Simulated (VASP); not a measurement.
Runs of VASP 6.6.1 on SiC. The structure is that of space group F-43m (No. 216), or close to it. The cells are those of the table. 

```tsv
level	cell	k mesh	cutoff (eV)	smearing	grid for exact exchange (PRECFOCK)	share of exact exchange	screening parameter	gap on the mesh (eV)	pressure (GPa)
revPBE	a = 3.082 Å, angles 60.0°, 2 atoms	6 × 6 × 6	600	fermi-dirac 0.05 eV	-	-	-	1.35	(a)
PBEsol	a = 3.082 Å, angles 60.0°, 2 atoms	10 × 10 × 10	600	gaussian 0.05 eV	-	-	-	1.23	0.0
HSE06	a = 3.082 Å, angles 60.0°, 2 atoms	6 × 6 × 6	520	fermi-dirac 0.05 eV	Normal	0.25	0.2079 1/Å	2.23	-1.8
PBEsol	a = 3.142 Å, angles 60.0°, 2 atoms	10 × 10 × 10	600	fermi-dirac 0.05 eV	-	-	-	1.28	-11.5
PBEsol	a = 3.082 Å, angles 60.0°, 2 atoms	6 × 6 × 6	600	fermi-dirac 0.05 eV	-	-	-	1.23	(b)
```

Alike in all rows: task single point; potentials or basis VASP PAW PBE potentials, release 64 (Si, C); no spin polarisation.

Q: Fill in the values left out.

A: (a) 5.2; (b) 0.1.

Caveats: the PAW data sets were made with another functional, which shifts forces and pressure a little; the cell stands under pressure (at least some runs); the cell stands under tension (at least some runs).

A k mesh can miss the band edges.

Wall-clock times with 2 atoms in the input: revPBE single point, 4.7 s; PBEsol single point (3 runs), 5.3 to 10 s each; HSE06 single point, 3.1 min. They ran on one MPI rank of Intel Xeon 6975P-C (Granite Rapids) or Intel Xeon Platinum 8488C (Sapphire Rapids). Each time covers all that its run computed. The hosts were shared, so the times are rough.
